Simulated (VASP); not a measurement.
# CdTe in VASP: a series of runs

CdTe is run at these levels: HSE06; tasks: single point.

Everything below comes from runs of VASP 6.6.1. Logs are shortened: lines on timing, memory, paths and dates and some standing lists are left out, and cuts for length are marked.

### 1 The cell of the first run

Symmetry: R3m, No. 160, trigonal system. The conventional cell has a = 4.639 Å, b = 4.639 Å, c = 11.305 Å, α = 90.00°, β = 90.00°, γ = 120.00°. Within 3.7 Å of Cd (site symmetry 3m) lie 4 Te at 2.83 to 2.84 Å. Te (site symmetry 3m) has 4 Cd at 2.83 to 2.84 Å within 3.7 Å.

### 2 Single point, HSE06 (strain along [111] -0.5%)

The input, POSCAR:

```
CdTe
1.0
   -0.0109331837      3.2690219309      3.2690219309
    3.2690219309     -0.0109331837      3.2690219309
    3.2690219309      3.2690219309     -0.0109331837
Cd Te
1 1
Direct
   -0.0003364828     -0.0003364828     -0.0003364828
    0.2503364828      0.2503364828      0.2503364828
```

The input, INCAR.step1:

```
  ALGO = Normal
  EDIFF = 1E-5
  ENCUT = 520
  GGA = PE
  ISIF = 2
  ISMEAR = 0
  LASPH = True
  LCHARG = False
  LREAL = False
  LWAVE = True
  NBANDS = 16
  NELM = 80
  PREC = Accurate
  SIGMA = 0.01
```

The input, INCAR.step2:

```
  ALGO = Normal
  EDIFF = 1E-7
  ENCUT = 520
  GGA = PE
  HFSCREEN = 0.2079
  ISIF = 2
  ISMEAR = 0
  ISTART = 1
  LASPH = True
  LCHARG = False
  LHFCALC = True
  LREAL = False
  LWAVE = False
  NBANDS = 16
  NELM = 80
  PREC = Accurate
  PRECFOCK = Normal
  SIGMA = 0.01
```

The input, KPOINTS:

```
k-points
0
Gamma
  4 4 4
```

Potentials or basis: VASP PAW PBE potentials, release 64 (Cd, Te).

On the command line:

```bash
> cat potpaw_PBE.64/Cd/POTCAR potpaw_PBE.64/Te/POTCAR > POTCAR
> cp INCAR.step1 INCAR
> mpirun -np 1 vasp_std > vasp.out
> cp INCAR.step2 INCAR
> mpirun -np 1 vasp_std > vasp.out
```

OUTCAR:

```text
EDIFF = 1E-7
   ENCUT = 520
   GGA = PE
   HFSCREEN = 0.2079
   ISIF = 2
   ISMEAR = 0
   ISTART = 1
   LASPH = True
   LHFCALC = True
   LREAL = False
   NELM = 80
   PREC = Accurate
   PRECFOCK = Normal

 ion  position               nearest neighbor table
   1  1.000  1.000  1.000-   2 2.83   2 2.84   2 2.84   2 2.84
   2  0.250  0.250  0.250-   1 2.83   1 2.84   1 2.84   1 2.84

  LATTYP: Found a trigonal (rhomboedric) cell.
 ALAT       =     4.6231080783
 COS(alpha) =     0.4966527407

  Lattice vectors:

 A1 = (  -0.0109331837,   3.2690219309,   3.2690219309)
 A2 = (   3.2690219309,  -0.0109331837,   3.2690219309)
 A3 = (   3.2690219309,   3.2690219309,  -0.0109331837)

Analysis of symmetry for initial positions (statically):
=====================================================================
 Subroutine PRICEL returns:
 Original cell was already a primitive cell.

 Routine SETGRP: Setting up the symmetry group for a
 trigonal (rhombohedral) supercell.

 Subroutine GETGRP returns: Found  6 space group operations
 (whereof  6 operations were pure point group operations)
 out of a pool of 12 trial point group operations.

The static configuration has the point symmetry C_3v.

Analysis of symmetry for dynamics (positions and initial velocities):
=====================================================================
 Subroutine PRICEL returns:
 Original cell was already a primitive cell.

 Routine SETGRP: Setting up the symmetry group for a
 trigonal (rhombohedral) supercell.

 Subroutine GETGRP returns: Found  6 space group operations
 (whereof  6 operations were pure point group operations)
 out of a pool of 12 trial point group operations.

The dynamic configuration has the point symmetry C_3v.

 Subroutine INISYM returns: Found  6 space group operations
 (whereof  6 operations are pure point group operations),
 and found     1 'primitive' translations

----------------------------------------------------------------------------------------

                                     Primitive cell

  volume of cell :      70.2193

  direct lattice vectors                    reciprocal lattice vectors
    -0.010933184  3.269021931  3.269021931    -0.152185765  0.152696456  0.152696456
     3.269021931 -0.010933184  3.269021931     0.152696456 -0.152185765  0.152696456
     3.269021931  3.269021931 -0.010933184     0.152696456  0.152696456 -0.152185765

  length of vectors
     4.623108078  4.623108078  4.623108078     0.264183501  0.264183501  0.264183501

  position of ions in fractional coordinates (direct lattice)
     0.999663517  0.999663517  0.999663517
     0.250336483  0.250336483  0.250336483

  ion indices of the primitive-cell ions
   primitive index   ion index
                 1           1
                 2           2

----------------------------------------------------------------------------------------

 KPOINTS: k-points

Automatic generation of k-mesh.
 Grid dimensions read from file:
 generate k-points for:    4    4    4

 Generating k-lattice:

  Cartesian coordinates                     Fractional coordinates (reciprocal lattice)
    -0.038046441  0.038174114  0.038174114     0.250000000 -0.000000000 -0.000000000
     0.038174114 -0.038046441  0.038174114    -0.000000000  0.250000000 -0.000000000
     0.038174114  0.038174114 -0.038046441    -0.000000000 -0.000000000  0.250000000

  Length of vectors
     0.066045875  0.066045875  0.066045875

  Shift w.r.t. Gamma in fractional coordinates (k-lattice)
     0.000000000  0.000000000  0.000000000

 Subroutine IBZKPT returns following result:
 ===========================================

 Found     13 irreducible k-points:

 Following reciprocal coordinates:
            Coordinates               Weight
  0.000000  0.000000  0.000000      1.000000
  0.250000  0.000000 -0.000000      6.000000
  0.500000  0.000000 -0.000000      3.000000
  0.250000  0.250000 -0.000000      6.000000
  0.500000  0.250000 -0.000000     12.000000
 -0.250000  0.250000  0.000000      6.000000
  0.500000  0.500000 -0.000000      3.000000
  0.250000  0.250000  0.250000      2.000000
  0.500000  0.250000  0.250000      6.000000
 -0.250000  0.250000  0.250000      6.000000
  0.500000  0.500000  0.250000      6.000000
 -0.250000  0.500000  0.250000      6.000000
  0.500000  0.500000  0.500000      1.000000
   k-points           NKPTS =     13   k-points in BZ     NKDIM =     64   number of bands    NBANDS=     16
   number of dos      NEDOS =    301   number of ions     NIONS =      2
   total plane-waves  NPLWV =  46656
   dimension x,y,z NGX =    36 NGY =   36 NGZ =   36
   dimension x,y,z NGXF=    72 NGYF=   72 NGZF=   72
   ions per type =               1   1
   NGX,Y,Z   is equivalent  to a cutoff of  12.95, 12.95, 12.95 a.u.
   NGXF,Y,Z  is equivalent  to a cutoff of  25.89, 25.89, 25.89 a.u.
 SYSTEM =  unknown system
   PREC   = accura    normal or accurate (medium, high low for compatibility)
   ISTART =      1    job   : 0-new  1-cont  2-samecut
   ICHARG =      0    charge: 1-file 2-atom 10-const
   ISPIN  =      1    spin polarized calculation?
   LNONCOLLINEAR =      F non collinear calculations
   LSORBIT =      F    spin-orbit coupling
   LASPH  =      T    aspherical Exc in radial PAW
   ENCUT  =  520.0 eV  38.22 Ry    6.18 a.u.   8.60  8.60  8.60*2*pi/ulx,y,z
   NELM   =     80;   NELMIN=  2; NELMDL=  0     # of ELM steps
   EDIFF  = 0.1E-06   stopping-criterion for ELM
   LREAL  =      F    real-space projection
   EDIFFG = 0.1E-05   stopping-criterion for IOM
   NSW    =      0    number of steps for IOM
   IBRION =     -1    ionic relax: 0-MD 1-quasi-New 2-CG
   NFREE  =      0    steps in history (QN), initial steepest desc. (CG)
   ISIF   =      2    stress and relaxation
   ISYM   =      3    0-nonsym 1-usesym 2-fastsym
   POTIM  = 0.5000    time-step for ionic-motion
   TEBEG  =    0.0;   TEEND  =   0.0 temperature during run
   PSTRESS=    0.0 pullay stress
   NELECT =      18.0000    total number of electrons
   NUPDOWN=      -1.0000    fix difference up-down
   EMIN   =  10.00;   EMAX   =-10.00  energy-range for DOS
   EFERMI =   0.00;   METHOD = LEGACY
   ISMEAR =     0;   SIGMA  =   0.01  broadening in eV -4-tet -1-fermi 0-gaus
   EFERMI_NEDOS =   21; number of points for ismear=-14 and -15
   IALGO  =     38    algorithm
   IMIX   =      1    mixing-type and parameters
     AMIX     =   0.40;   BMIX     =  1.00
     AMIX_MAG =   1.60;   BMIX_MAG =  1.00
  volume/ion in A,a.u.               =      35.11       236.93
  Fermi-wavevector in a.u.,A,eV,Ry     =   1.039952  1.965225 14.714711  1.081501
  Thomas-Fermi vector in A             =   2.174506
   LORBIT       =      0    0 simple, 1 ext, 2 COOP (PROOUT), +10 PAW based schemes
   GGA     = PE    functional components
   LHFCALC =     T    Hartree Fock is set to
   PRECFOCK=normal    Normal, Fast or Accurate (Low or Medium for compatibility)
   ENCUT4O =  -1.0   cutoff for four orbital integrals eV
   NKREDX  =     1    reduce k-point grid by
   NKREDY  =     1    reduce k-point grid by
   NKREDZ  =     1    reduce k-point grid by
   AEXX    =    0.2500 exact exchange contribution
   HFSCREEN=    0.2079 screening length (either q_TF or 0.3 A-1)
   HFSCREENC=   0.2079 screening length for correlation (either q_TF or 0.3 A-1)
   ENCUTFOCK=  -1.0 apply spherical cutoff to Coloumb kernel
   IVDW    =     0    specifies the selected vdW correction
   LEPSILON=     F    determine dielectric tensor
   LRPA    =     F    only Hartree local field effects (RPA)
 non-spin polarized calculation
 Gauss-broadening in eV      SIGMA  =   0.01
  energy-cutoff  :      520.00
  volume of cell :       70.22
 maximum number of plane-waves:      1917
 NGX is ok and might be reduce to    36
  NGX = 28; NGY = 28; NGZ = 28

 number of electron      18.0000004 magnetization

 Free energy of the ion-electron system (eV)
  ---------------------------------------------------
  ext. energy  EPLUGINS =         0.00000000
  ---------------------------------------------------
  free energy    TOTEN  =        -5.99327497 eV

  energy without entropy =       -5.99327497  energy(sigma->0) =       -5.99327497

 E-fermi :   1.6953     XC(G=0):  -7.0500

 val. band max:        1.5896723460   @ k =   0.0000   0.0000   0.0000
 cond. band min:       3.0322677145   @ k =   0.0000   0.0000   0.0000
 fundamental gap:      1.4425953685
 Fermi energy:         1.6952583850

 k-point     1 :       0.0000    0.0000    0.0000
  band No.  band energies     occupation
      1     -10.3711      2.00000
      2      -7.9354      2.00000
      3      -7.9354      2.00000
      4      -7.9349      2.00000
      5      -7.6947      2.00000
      6      -7.6947      2.00000
[... 8 lines left out ...]
     15      11.8480      0.00000
     16      11.8480      0.00000

 k-point     2 :       0.2500    0.0000   -0.0000
  band No.  band energies     occupation
      1     -10.1855      2.00000
      2      -7.9033      2.00000
      3      -7.9033      2.00000
      4      -7.7047      2.00000
      5      -7.6954      2.00000
      6      -7.6948      2.00000
[... 8 lines left out ...]
     15      10.9002      0.00000
     16      10.9453      0.00000

 k-point     3 :       0.5000    0.0000   -0.0000
  band No.  band energies     occupation
      1     -10.0165      2.00000
      2      -7.8781      2.00000
      3      -7.8776      2.00000
      4      -7.6886      2.00000
      5      -7.6875      2.00000
      6      -7.2735      2.00000
[... 8 lines left out ...]
     15      12.8550      0.00000
     16      12.9339      0.00000

 k-point     4 :       0.2500    0.2500   -0.0000
  band No.  band energies     occupation
      1     -10.1267      2.00000
      2      -7.8669      2.00000
      3      -7.8666      2.00000
      4      -7.7595      2.00000
      5      -7.6816      2.00000
      6      -7.6263      2.00000
[... 8 lines left out ...]
     15      12.4139      0.00000
     16      13.2515      0.00000

 k-point     5 :       0.5000    0.2500   -0.0000
  band No.  band energies     occupation
      1      -9.9658      2.00000
      2      -7.8458      2.00000
      3      -7.8332      2.00000
      4      -7.7287      2.00000
      5      -7.6812      2.00000
      6      -7.1997      2.00000
[... 8 lines left out ...]
     15      13.1069      0.00000
     16      13.5682      0.00000

 k-point     6 :      -0.2500    0.2500    0.0000
  band No.  band energies     occupation
      1     -10.0175      2.00000
      2      -7.8647      2.00000
      3      -7.8601      2.00000
      4      -7.7012      2.00000
      5      -7.6999      2.00000
      6      -7.3414      2.00000
[... 8 lines left out ...]
     15      12.0869      0.00000
     16      13.6782      0.00000

 k-point     7 :       0.5000    0.5000   -0.0000
  band No.  band energies     occupation
      1      -9.9158      2.00000
      2      -7.7921      2.00000
      3      -7.7910      2.00000
      4      -7.7773      2.00000
      5      -7.6684      2.00000
      6      -7.0961      2.00000
[... 8 lines left out ...]
     15      13.4027      0.00000
     16      14.0981      0.00000

 k-point     8 :       0.2500    0.2500    0.2500
  band No.  band energies     occupation
      1     -10.1839      2.00000
      2      -7.9032      2.00000
      3      -7.9032      2.00000
      4      -7.7018      2.00000
      5      -7.6951      2.00000
      6      -7.6951      2.00000
[... 8 lines left out ...]
     15      10.9073      0.00000
     16      10.9073      0.00000

 k-point     9 :       0.5000    0.2500    0.2500
  band No.  band energies     occupation
      1     -10.0161      2.00000
      2      -7.8642      2.00000
      3      -7.8607      2.00000
      4      -7.7017      2.00000
      5      -7.6994      2.00000
      6      -7.3364      2.00000
[... 8 lines left out ...]
     15      12.1515      0.00000
     16      13.6885      0.00000

 k-point    10 :      -0.2500    0.2500    0.2500
  band No.  band energies     occupation
      1      -9.9659      2.00000
      2      -7.8467      2.00000
      3      -7.8324      2.00000
      4      -7.7281      2.00000
      5      -7.6817      2.00000
      6      -7.2000      2.00000
[... 8 lines left out ...]
     15      13.0593      0.00000
     16      13.6106      0.00000

 k-point    11 :       0.5000    0.5000    0.2500
  band No.  band energies     occupation
      1      -9.9646      2.00000
      2      -7.8467      2.00000
      3      -7.8327      2.00000
      4      -7.7283      2.00000
      5      -7.6810      2.00000
      6      -7.1941      2.00000
[... 8 lines left out ...]
     15      13.1218      0.00000
     16      13.5482      0.00000

 k-point    12 :      -0.2500    0.5000    0.2500
  band No.  band energies     occupation
      1      -9.9180      2.00000
      2      -7.8275      2.00000
      3      -7.8160      2.00000
      4      -7.7219      2.00000
      5      -7.6931      2.00000
      6      -7.0255      2.00000
[... 8 lines left out ...]
     15      13.6975      0.00000
     16      13.8406      0.00000

 k-point    13 :       0.5000    0.5000    0.5000
  band No.  band energies     occupation
      1     -10.0141      2.00000
      2      -7.8777      2.00000
      3      -7.8777      2.00000
      4      -7.6876      2.00000
      5      -7.6876      2.00000
      6      -7.2638      2.00000
[... 8 lines left out ...]
     15      12.9133      0.00000
     16      12.9133      0.00000

------------------------ aborting loop because EDIFF is reached ----------------------------------------

  FORCE on cell =-STRESS in cart. coord.  units (eV):
  Direction    XX          YY          ZZ          XY          YZ          ZX
  --------------------------------------------------------------------------------------
  -------------------------------------------------------------------------------------
  Total        0.1974120      0.1974120      0.1974120      0.0290635      0.0290635      0.0290635
  in kB        4.5043004      4.5043004      4.5043004      0.6631350      0.6631350      0.6631350
  external PRESSURE =       4.5043004 kB  Pullay stress =       0.0000000 kB

 VOLUME and BASIS-vectors are now :
 -----------------------------------------------------------------------------
  energy-cutoff  :      520.00
  volume of cell :       70.22
      direct lattice vectors                 reciprocal lattice vectors
    -0.010933184  3.269021931  3.269021931    -0.152185765  0.152696456  0.152696456
     3.269021931 -0.010933184  3.269021931     0.152696456 -0.152185765  0.152696456
     3.269021931  3.269021931 -0.010933184     0.152696456  0.152696456 -0.152185765

 POSITION                                       TOTAL-FORCE (eV/Angst)
 -----------------------------------------------------------------------------------
      6.52491      6.52491      6.52491         0.000729      0.000729      0.000729
      1.63397      1.63397      1.63397        -0.000729     -0.000729     -0.000729
 -----------------------------------------------------------------------------------
    total drift:                                0.000087      0.000082      0.000081

  FREE ENERGIE OF THE ION-ELECTRON SYSTEM (eV)
  ---------------------------------------------------
  free  energy   TOTEN  =        -5.9932749703 eV

  energy  without entropy=       -5.9932749703  energy(sigma->0) =       -5.99327497
```

Run time: 50 min. Hardware: 1 thread of Intel Xeon 8259CL, shared host; peak memory 0.33 GiB.

What came out:

```
Free energy            : -5.9933 eV
Pressure               : 0.5 GPa
Band gap on the k mesh : 1.44 eV
```

Caveat: the cell differs from its parent crystal (strain along [111] -0.5%); the PAW data sets were made with another functional, which shifts forces and pressure a little; spin-orbit coupling is left out, which moves the levels of the heavy elements.

### 3 Single point, HSE06 (uniaxial x strain +4.0%)

The input, POSCAR:

```
CdTe
1.0
    0.0000000000      3.2799551146      3.2799551146
    3.4111533192      0.0000000000      3.2799551146
    3.4111533192      3.2799551146      0.0000000000
Cd Te
1 1
Direct
    0.0000000000      0.0000000000      0.0000000000
    0.2500000000      0.2500000000      0.2500000000
```

The input, INCAR.step1:

```
PREC     = Accurate       # precision mode
ENCUT    = 520            # plane-wave cutoff, eV
EDIFF    = 1E-5           # SCF threshold, eV
ISMEAR   = 0              # smearing method
SIGMA    = 0.01           # smearing width, eV
LREAL    = F              # projectors in reciprocal space
LASPH    = T              # aspherical terms in the spheres
NELM     = 100            # most SCF steps
ALGO     = Normal         # electronic algorithm
ISIF     = 2              # what is computed and relaxed
LWAVE    = T              # write WAVECAR
GGA      = PE             # functional
NBANDS   = 16             # bands
```

The input, INCAR.step2:

```
PREC     = Accurate       # precision mode
ENCUT    = 520            # plane-wave cutoff, eV
EDIFF    = 1E-7           # SCF threshold, eV
ISMEAR   = 0              # smearing method
SIGMA    = 0.01           # smearing width, eV
LREAL    = F              # projectors in reciprocal space
LASPH    = T              # aspherical terms in the spheres
NELM     = 100            # most SCF steps
ALGO     = Normal         # electronic algorithm
ISIF     = 2              # what is computed and relaxed
LWAVE    = F              # write WAVECAR
LCHARG   = T              # write CHGCAR
GGA      = PE             # functional
LHFCALC  = T              # exact exchange
HFSCREEN = 0.2079         # screening, 1/A
PRECFOCK = Normal       
LELF     = T              # ELF
LVHAR    = T            
ISTART   = 1            
NBANDS   = 16             # bands
```

The input, KPOINTS:

```
Automatic mesh
0
Gamma
  4 4 4
```

Potentials or basis: VASP PAW PBE potentials, release 64 (Cd, Te).

On the command line:

```bash
> cat potpaw_PBE.64/Cd/POTCAR potpaw_PBE.64/Te/POTCAR > POTCAR
> cp INCAR.step1 INCAR
> mpirun -np 1 vasp_std > vasp.out
> cp INCAR.step2 INCAR
> mpirun -np 1 vasp_std > vasp.out
```

It took 44 min on 1 thread of Intel Xeon 8259CL, shared host; peak memory 0.33 GiB.

It converged, with:

| Item | Value |
| --- | --- |
| Free energy | -5.9805 eV |
| Pressure | -1.2 GPa |
| Band gap on the k mesh | 1.26 eV |

Stress tensor (GPa, compression positive):
```
-1.78  0.00  0.00
 0.00 -0.97  0.00
 0.00  0.00 -0.97
```

Levels at points of the mesh, in eV from the valence-band top:
```
           k point  band 6  band 7  band 8  band 9  band 10  band 11  band 12  band 13
(0.00, 0.00, 0.00)   -9.23   -0.14    0.00    0.00     1.26     5.46     5.46     5.47
(0.50, 0.00, 0.00)   -8.84   -4.33   -0.86   -0.66     2.47     5.92     6.14     7.84
(0.50, 0.50, 0.00)   -8.66   -4.20   -1.86   -1.80     3.32     3.34     9.56     9.72
(0.00, 0.50, 0.50)   -8.73   -4.38   -1.67   -1.67     3.47     3.62     9.30     9.91
```

Caveat: the cell differs from its parent crystal (uniaxial x strain +4.0%); the PAW data sets were made with another functional, which shifts forces and pressure a little; spin-orbit coupling is left out, which moves the levels of the heavy elements.
